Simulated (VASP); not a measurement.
# AlGaN2 (P-4m2) in VASP: notebook, part 3 of 3

VASP 6.6.1. The steps go on from the part before.

## 5. Single point, r2SCAN (strain -0.025 along x and y, -0.050 along z)

The input, POSCAR:

```
AlGaN2
1.0
    3.0600632595      0.0000000000      0.0000000000
    0.0000000000      3.0600632595      0.0000000000
    0.0000000000      0.0000000000      4.2012388912
Al Ga N
1 1 2
Direct
    0.5000000000      0.5000000000      0.5000000000
    0.0000000000      0.0000000000      0.0000000000
    0.5000000000      0.0000000000      0.7390831705
    0.0000000000      0.5000000000      0.2609168295
```

The input, INCAR.step1:

```
SYSTEM = AlGaN2
PREC = Accurate
ENCUT = 520
ISMEAR = 0
SIGMA = 0.05
LREAL = .FALSE.
LASPH = .TRUE.
NELM = 60
NBANDS = 21
GGA = PE
ALGO = Normal
EDIFF = 1E-4
LWAVE = .TRUE.
LCHARG = .FALSE.
```

The input, INCAR.step2:

```
SYSTEM = AlGaN2
PREC = Accurate
ENCUT = 520
EDIFF = 1E-6
ISMEAR = 0
SIGMA = 0.05
LREAL = .FALSE.
LASPH = .TRUE.
NELM = 60
ALGO = Normal
ISIF = 2
LWAVE = .FALSE.
LCHARG = .FALSE.
METAGGA = R2SCAN
LMIXTAU = .TRUE.
NBANDS = 21
ISTART = 1
```

The input, KPOINTS:

```
regular mesh
0
G
  8 8 6
  0 0 0
```

Potentials or basis: VASP PAW PBE potentials, release 64 (Al, Ga_d, N).

On the command line:

```console
$ cat potpaw_PBE.64/Al/POTCAR potpaw_PBE.64/Ga_d/POTCAR potpaw_PBE.64/N/POTCAR > POTCAR
$ cp INCAR.step1 INCAR
$ mpirun -np 1 vasp_std > vasp.out
$ cp INCAR.step2 INCAR
$ mpirun -np 1 vasp_std > vasp.out
```

OUTCAR:

```text
SYSTEM = AlGaN2
   PREC = Accurate
   ENCUT = 520
   EDIFF = 1E-6
   ISMEAR = 0
   LREAL = .FALSE.
   LASPH = .TRUE.
   NELM = 60
   ISIF = 2
   METAGGA = R2SCAN
   ISTART = 1

 ion  position               nearest neighbor table
   1  0.500  0.500  0.500-   3 1.83   4 1.83   3 1.83   4 1.83   2 3.02   2 3.02   2 3.02   2 3.02
                             2 3.02   2 3.02   2 3.02   2 3.02
   2  0.000  0.000  0.000-   3 1.88   4 1.88   4 1.88   3 1.88   1 3.02   1 3.02   1 3.02   1 3.02
                             1 3.02   1 3.02   1 3.02   1 3.02
   3  0.500  0.000  0.739-   1 1.83   1 1.83   2 1.88   2 1.88
   4  0.000  0.500  0.261-   1 1.83   1 1.83   2 1.88   2 1.88

  LATTYP: Found a simple tetragonal cell.
 ALAT       =     3.0600632595
 C/A-ratio  =     1.3729255035

  Lattice vectors:

 A1 = (   3.0600632595,   0.0000000000,   0.0000000000)
 A2 = (   0.0000000000,   3.0600632595,   0.0000000000)
 A3 = (   0.0000000000,   0.0000000000,   4.2012388912)

Analysis of symmetry for initial positions (statically):
=====================================================================
 Subroutine PRICEL returns:
 Original cell was already a primitive cell.

 Routine SETGRP: Setting up the symmetry group for a
 simple tetragonal supercell.

 Subroutine GETGRP returns: Found  8 space group operations
 (whereof  8 operations were pure point group operations)
 out of a pool of 16 trial point group operations.

The static configuration has the point symmetry D_2d.

Analysis of symmetry for dynamics (positions and initial velocities):
=====================================================================
 Subroutine PRICEL returns:
 Original cell was already a primitive cell.

 Routine SETGRP: Setting up the symmetry group for a
 simple tetragonal supercell.

 Subroutine GETGRP returns: Found  8 space group operations
 (whereof  8 operations were pure point group operations)
 out of a pool of 16 trial point group operations.

The dynamic configuration has the point symmetry D_2d.

 Subroutine INISYM returns: Found  8 space group operations
 (whereof  8 operations are pure point group operations),
 and found     1 'primitive' translations

----------------------------------------------------------------------------------------

                                     Primitive cell

  volume of cell :      39.3403

  direct lattice vectors                    reciprocal lattice vectors
     3.060063260  0.000000000  0.000000000     0.326790630  0.000000000  0.000000000
     0.000000000  3.060063260  0.000000000     0.000000000  0.326790630  0.000000000
     0.000000000  0.000000000  4.201238891     0.000000000  0.000000000  0.238025027

  length of vectors
     3.060063260  3.060063260  4.201238891     0.326790630  0.326790630  0.238025027

  position of ions in fractional coordinates (direct lattice)
     0.500000000  0.500000000  0.500000000
     0.000000000  0.000000000  0.000000000
     0.500000000  0.000000000  0.739083171
     0.000000000  0.500000000  0.260916829

  ion indices of the primitive-cell ions
   primitive index   ion index
[... 24 lines left out ...]
     0.000000000  0.000000000  0.000000000

 Subroutine IBZKPT returns following result:
 ===========================================

 Found     60 irreducible k-points:

 Following reciprocal coordinates:
            Coordinates               Weight
  0.000000  0.000000  0.000000      1.000000
  0.125000  0.000000  0.000000      4.000000
  0.250000  0.000000  0.000000      4.000000
  0.375000  0.000000  0.000000      4.000000
  0.500000  0.000000  0.000000      2.000000
  0.125000  0.125000  0.000000      4.000000
[... 16 lines left out ...]
  0.375000  0.125000  0.166667     16.000000
  0.500000  0.125000  0.166667      8.000000
 [... further k-points ...]
   k-points           NKPTS =     60   k-points in BZ     NKDIM =     60   number of bands    NBANDS=     21
   number of dos      NEDOS =    301   number of ions     NIONS =      4
   total plane-waves  NPLWV =  18432
   dimension x,y,z NGX =    24 NGY =   24 NGZ =   32
   dimension x,y,z NGXF=    48 NGYF=   48 NGZF=   64
   ions per type =               1   1   2
   NGX,Y,Z   is equivalent  to a cutoff of  13.04, 13.04, 12.66 a.u.
   NGXF,Y,Z  is equivalent  to a cutoff of  26.08, 26.08, 25.33 a.u.
 SYSTEM =  AlGaN2
   PREC   = accura    normal or accurate (medium, high low for compatibility)
   ISTART =      1    job   : 0-new  1-cont  2-samecut
   ICHARG =      0    charge: 1-file 2-atom 10-const
   ISPIN  =      1    spin polarized calculation?
   LNONCOLLINEAR =      F non collinear calculations
   LSORBIT =      F    spin-orbit coupling
   LASPH  =      T    aspherical Exc in radial PAW
   ENCUT  =  520.0 eV  38.22 Ry    6.18 a.u.   5.69  5.69  7.81*2*pi/ulx,y,z
   NELM   =     60;   NELMIN=  2; NELMDL=  0     # of ELM steps
   EDIFF  = 0.1E-05   stopping-criterion for ELM
   LREAL  =      F    real-space projection
   EDIFFG = 0.1E-04   stopping-criterion for IOM
   NSW    =      0    number of steps for IOM
   IBRION =     -1    ionic relax: 0-MD 1-quasi-New 2-CG
   NFREE  =      0    steps in history (QN), initial steepest desc. (CG)
   ISIF   =      2    stress and relaxation
   ISYM   =      2    0-nonsym 1-usesym 2-fastsym
   POTIM  = 0.5000    time-step for ionic-motion
   TEBEG  =    0.0;   TEEND  =   0.0 temperature during run
   PSTRESS=    0.0 pullay stress
   NELECT =      26.0000    total number of electrons
   NUPDOWN=      -1.0000    fix difference up-down
   EMIN   =  10.00;   EMAX   =-10.00  energy-range for DOS
   EFERMI =   0.00;   METHOD = LEGACY
   ISMEAR =     0;   SIGMA  =   0.05  broadening in eV -4-tet -1-fermi 0-gaus
   EFERMI_NEDOS =   21; number of points for ismear=-14 and -15
   IALGO  =     38    algorithm
   IMIX   =      4    mixing-type and parameters
     AMIX     =   0.40;   BMIX     =  1.00
     AMIX_MAG =   1.60;   BMIX_MAG =  1.00
  volume/ion in A,a.u.               =       9.84        66.37
  Fermi-wavevector in a.u.,A,eV,Ry     =   1.426001  2.694751 27.667166  2.033479
  Thomas-Fermi vector in A             =   2.546325
   LORBIT       =      0    0 simple, 1 ext, 2 COOP (PROOUT), +10 PAW based schemes
   METAGGA = R2SCAN    functional components
   LHFCALC =     F    Hartree Fock is set to
   AEXX    =    0.0000 exact exchange contribution
   IVDW    =     0    specifies the selected vdW correction
   LEPSILON=     F    determine dielectric tensor
   LRPA    =     F    only Hartree local field effects (RPA)
 non-spin polarized calculation
 Gauss-broadening in eV      SIGMA  =   0.05
  energy-cutoff  :      520.00
  volume of cell :       39.34
 maximum number of plane-waves:      1077
 NGX is ok and might be reduce to    24

 number of electron      26.0000004 magnetization

 Free energy of the ion-electron system (eV)
  ---------------------------------------------------
  ext. energy  EPLUGINS =         0.00000000
  ---------------------------------------------------
  free energy    TOTEN  =       -40.74220324 eV

  energy without entropy =      -40.74220324  energy(sigma->0) =      -40.74220324

 E-fermi :   6.6722     XC(G=0): -12.6244

 val. band max:        6.4612497149   @ k =   0.0000   0.0000   0.0000
 cond. band min:      10.4466585666   @ k =   0.5000   0.5000   0.0000
 fundamental gap:      3.9854088517
 Fermi energy:         6.6722419538

 k-point     1 :       0.0000    0.0000    0.0000
  band No.  band energies     occupation
      1     -10.5981      2.00000
      2      -8.5648      2.00000
      3      -6.8369      2.00000
      4      -6.8369      2.00000
      5      -6.7568      2.00000
      6      -6.5167      2.00000
[... 565 lines left out ...]
     20      20.3246      0.00000
     21      20.3412      0.00000

 [... further k-points ...]

------------------------ aborting loop because EDIFF is reached ----------------------------------------

  FORCE on cell =-STRESS in cart. coord.  units (eV):
  Direction    XX          YY          ZZ          XY          YZ          ZX
  --------------------------------------------------------------------------------------
  -------------------------------------------------------------------------------------
  Total        6.1837566      6.1837566      6.8356651      0.0000000      0.0000000     -0.0000000
  in kB      251.8400420    251.8400420    278.3897056      0.0000000      0.0000000     -0.0000000
  external PRESSURE =     260.6899299 kB  Pullay stress =       0.0000000 kB

 VOLUME and BASIS-vectors are now :
 -----------------------------------------------------------------------------
  energy-cutoff  :      520.00
  volume of cell :       39.34
      direct lattice vectors                 reciprocal lattice vectors
     3.060063260  0.000000000  0.000000000     0.326790630  0.000000000  0.000000000
     0.000000000  3.060063260  0.000000000     0.000000000  0.326790630  0.000000000
     0.000000000  0.000000000  4.201238891     0.000000000  0.000000000  0.238025027

 POSITION                                       TOTAL-FORCE (eV/Angst)
 -----------------------------------------------------------------------------------
      1.53003      1.53003      2.10062         0.000000     -0.000000      0.000000
      0.00000      0.00000      0.00000         0.000000      0.000000      0.000000
      1.53003      0.00000      3.10506         0.000000     -0.000000     -0.195341
      0.00000      1.53003      1.09617         0.000000      0.000000      0.195341
 -----------------------------------------------------------------------------------
    total drift:                                0.000000      0.000000      0.000000

  FREE ENERGIE OF THE ION-ELECTRON SYSTEM (eV)
  ---------------------------------------------------
  free  energy   TOTEN  =       -40.7422032371 eV

  energy  without entropy=      -40.7422032371  energy(sigma->0) =      -40.74220324
```

Run time: 78 s. Hardware: 1 thread of Intel Xeon 8481C, shared host; peak memory 0.19 GiB.

Results:

* Free energy: -40.7422 eV
* Pressure: 26.1 GPa
* Largest force: 0.195 eV/Å
* Band gap on the k mesh: 3.99 eV (least direct gap 4.13 eV)

Forces in eV/Å, atoms in the order of the input:
```
Al   0.000  0.000  0.000
Ga   0.000  0.000  0.000
N    0.000  0.000 -0.195
N    0.000  0.000  0.195
```

Caveat: the cell differs from its parent crystal (strain -0.025 along x and y, -0.050 along z); the cell stands under pressure; the PAW data sets were made with another functional, which shifts forces and pressure a little.

## 6. Single point, r2SCAN (strain -0.050 along x and y, -0.050 along z)

POSCAR: that of step 5 with these lines changed.

```diff
@@ -2,4 +2,4 @@
 1.0
-    3.0600632595      0.0000000000      0.0000000000
-    0.0000000000      3.0600632595      0.0000000000
+    2.9816000990      0.0000000000      0.0000000000
+    0.0000000000      2.9816000990      0.0000000000
     0.0000000000      0.0000000000      4.2012388912
```

The input, INCAR.step1:

```
SYSTEM = AlGaN2
  PREC = Accurate
  ENCUT = 520
  ISMEAR = 0
  SIGMA = 0.05
  LREAL = .False.
  LASPH = .True.
  NELM = 80
  NBANDS = 21
  GGA = PE
  ALGO = Normal
  EDIFF = 1E-4
  LWAVE = .True.
  LCHARG = .False.
```

The input, INCAR.step2:

```
SYSTEM = AlGaN2
  PREC = Accurate
  ENCUT = 520
  EDIFF = 1E-6
  ISMEAR = 0
  SIGMA = 0.05
  LREAL = .False.
  LASPH = .True.
  NELM = 80
  ALGO = Normal
  ISIF = 2
  LWAVE = .False.
  LCHARG = .False.
  METAGGA = R2SCAN
  LMIXTAU = .True.
  NBANDS = 21
  ISTART = 1
```

The input, KPOINTS:

```
Automatic mesh
0
Gamma
  8 8 6
  0 0 0
```

Potentials or basis: VASP PAW PBE potentials, release 64 (Al, Ga_d, N).

On the command line:

```console
$ cat potpaw_PBE.64/Al/POTCAR potpaw_PBE.64/Ga_d/POTCAR potpaw_PBE.64/N/POTCAR > POTCAR
$ cp INCAR.step1 INCAR
$ mpirun -np 1 vasp_std > vasp.out
$ cp INCAR.step2 INCAR
$ mpirun -np 1 vasp_std > vasp.out
```

OUTCAR:

```text
SYSTEM = AlGaN2
   PREC = Accurate
   ENCUT = 520
   EDIFF = 1E-6
   ISMEAR = 0
   LREAL = .False.
   LASPH = .True.
   NELM = 80
   ISIF = 2
   METAGGA = R2SCAN
   ISTART = 1

 ion  position               nearest neighbor table
   1  0.500  0.500  0.500-   3 1.80   4 1.80   3 1.80   4 1.80   2 2.98   2 2.98   2 2.98   2 2.98
                             2 2.98   2 2.98   2 2.98   2 2.98
   2  0.000  0.000  0.000-   3 1.85   4 1.85   4 1.85   3 1.85   1 2.98   1 2.98   1 2.98   1 2.98
                             1 2.98   1 2.98   1 2.98   1 2.98
   3  0.500  0.000  0.739-   1 1.80   1 1.80   2 1.85   2 1.85
   4  0.000  0.500  0.261-   1 1.80   1 1.80   2 1.85   2 1.85

  LATTYP: Found a simple tetragonal cell.
 ALAT       =     2.9816000990
 C/A-ratio  =     1.4090551220

  Lattice vectors:

 A1 = (   2.9816000990,   0.0000000000,   0.0000000000)
 A2 = (   0.0000000000,   2.9816000990,   0.0000000000)
 A3 = (   0.0000000000,   0.0000000000,   4.2012388912)

Analysis of symmetry for initial positions (statically):
=====================================================================
[... 176 lines left out ...]

 E-fermi :   7.3353     XC(G=0): -12.9111

 val. band max:        7.0967379388   @ k =   0.0000   0.0000   0.0000
 cond. band min:      11.0035789034   @ k =   0.5000   0.5000   0.0000
 fundamental gap:      3.9068409646
 Fermi energy:         7.3352678701

 k-point     1 :       0.0000    0.0000    0.0000
  band No.  band energies     occupation
      1     -10.4358      2.00000
      2      -8.2113      2.00000
      3      -6.2616      2.00000
      4      -6.2616      2.00000
      5      -6.1855      2.00000
      6      -5.8999      2.00000
[... 565 lines left out ...]
     20      21.3504      0.00000
     21      21.5292      0.00000

 [... further k-points ...]

------------------------ aborting loop because EDIFF is reached ----------------------------------------

  FORCE on cell =-STRESS in cart. coord.  units (eV):
  Direction    XX          YY          ZZ          XY          YZ          ZX
  --------------------------------------------------------------------------------------
  -------------------------------------------------------------------------------------
  Total       10.1990702     10.1990702     10.0910876      0.0000000     -0.0000000      0.0000000
  in kB      437.5170670    437.5170670    432.8848548      0.0000000     -0.0000000      0.0000000
  external PRESSURE =     435.9729963 kB  Pullay stress =       0.0000000 kB

 VOLUME and BASIS-vectors are now :
 -----------------------------------------------------------------------------
  energy-cutoff  :      520.00
  volume of cell :       37.35
      direct lattice vectors                 reciprocal lattice vectors
     2.981600099  0.000000000  0.000000000     0.335390383  0.000000000  0.000000000
     0.000000000  2.981600099  0.000000000     0.000000000  0.335390383  0.000000000
     0.000000000  0.000000000  4.201238891     0.000000000  0.000000000  0.238025027

 POSITION                                       TOTAL-FORCE (eV/Angst)
 -----------------------------------------------------------------------------------
      1.49080      1.49080      2.10062        -0.000000      0.000000      0.000000
      0.00000      0.00000      0.00000         0.000000     -0.000000      0.000000
      1.49080      0.00000      3.10506         0.000000     -0.000000     -0.187112
      0.00000      1.49080      1.09617        -0.000000     -0.000000      0.187112
 -----------------------------------------------------------------------------------
    total drift:                                0.000000      0.000000     -0.000000

  FREE ENERGIE OF THE ION-ELECTRON SYSTEM (eV)
  ---------------------------------------------------
  free  energy   TOTEN  =       -40.3152959433 eV

  energy  without entropy=      -40.3152959433  energy(sigma->0) =      -40.31529594
```

OSZICAR.step1:

```text
N       E                     dE             d eps       ncg     rms          rms(c)
DAV:   1     0.175712664244E+03    0.17571E+03   -0.12944E+04  2815   0.193E+03
DAV:   2    -0.114401057322E+02   -0.18715E+03   -0.17480E+03  2736   0.428E+02
DAV:   3    -0.307770836304E+02   -0.19337E+02   -0.19147E+02  2968   0.109E+02
DAV:   4    -0.312473414574E+02   -0.47026E+00   -0.46972E+00  3017   0.181E+01
DAV:   5    -0.312563874729E+02   -0.90460E-02   -0.90455E-02  2990   0.241E+00    0.127E+01
DAV:   6    -0.259961548606E+02    0.52602E+01   -0.13636E+01  3935   0.617E+01    0.401E+00
DAV:   7    -0.260496160926E+02   -0.53461E-01   -0.17190E+00  2665   0.104E+01    0.302E+00
DAV:   8    -0.260536317835E+02   -0.40157E-02   -0.22928E-01  3402   0.740E+00    0.106E+00
DAV:   9    -0.260297449169E+02    0.23887E-01   -0.70506E-02  3704   0.511E+00    0.272E-01
DAV:  10    -0.260297078846E+02    0.37032E-04   -0.68774E-03  2862   0.668E-01    0.900E-02
DAV:  11    -0.260298404328E+02   -0.13255E-03   -0.34372E-04  3169   0.247E-01    0.324E-02
DAV:  12    -0.260298501904E+02   -0.97575E-05   -0.48893E-05  1525   0.164E-01
   1 F= -.26029850E+02 E0= -.26029850E+02  d E =-.561649E-16
```

Run time: 50 s. Hardware: 1 thread of Intel Xeon 8481C, shared host; peak memory 0.19 GiB.

Results:

| Item | Value |
| --- | --- |
| Free energy | -40.3153 eV |
| Pressure | 43.6 GPa |
| Largest force | 0.187 eV/Å |
| Band gap on the k mesh | 3.91 eV (least direct gap 4.26 eV) |

Forces on the atoms (eV/Å):
```
Al   0.000  0.000  0.000
Ga   0.000  0.000  0.000
N    0.000  0.000 -0.187
N    0.000  0.000  0.187
```

Caveat: the cell differs from its parent crystal (strain -0.050 along x and y, -0.050 along z); the cell stands under pressure; the PAW data sets were made with another functional, which shifts forces and pressure a little.

## 7. Overview

```tsv
cell	gap on the mesh (eV)	pressure (GPa)	largest force (eV/Å)
a = 3.060, b = 3.060, c = 4.422 Å, 4 atoms	3.73	11.9	0.06
a = 3.139, b = 3.139, c = 4.312 Å, 4 atoms	3.60	5.7	0.14
a = 2.982, b = 2.982, c = 4.422 Å, 4 atoms	3.71	26.2	0.04
a = 3.060, b = 3.060, c = 4.201 Å, 4 atoms	3.99	26.1	0.20
a = 2.982, b = 2.982, c = 4.201 Å, 4 atoms	3.91	43.6	0.19
```

Alike in all rows: task single point; level r2SCAN; potentials or basis VASP PAW PBE potentials, release 64 (Al, Ga_d, N); no spin polarisation; k mesh 8 × 8 × 6; cutoff (eV) 520; smearing gaussian 0.05 eV.

Caveats: the PAW data sets were made with another functional, which shifts forces and pressure a little; the cell stands under pressure (at least some runs); the stress differs along the axes, from 21 to 29 GPa (at least some runs).

Absolute energies hang on the potentials; compare differences alone.
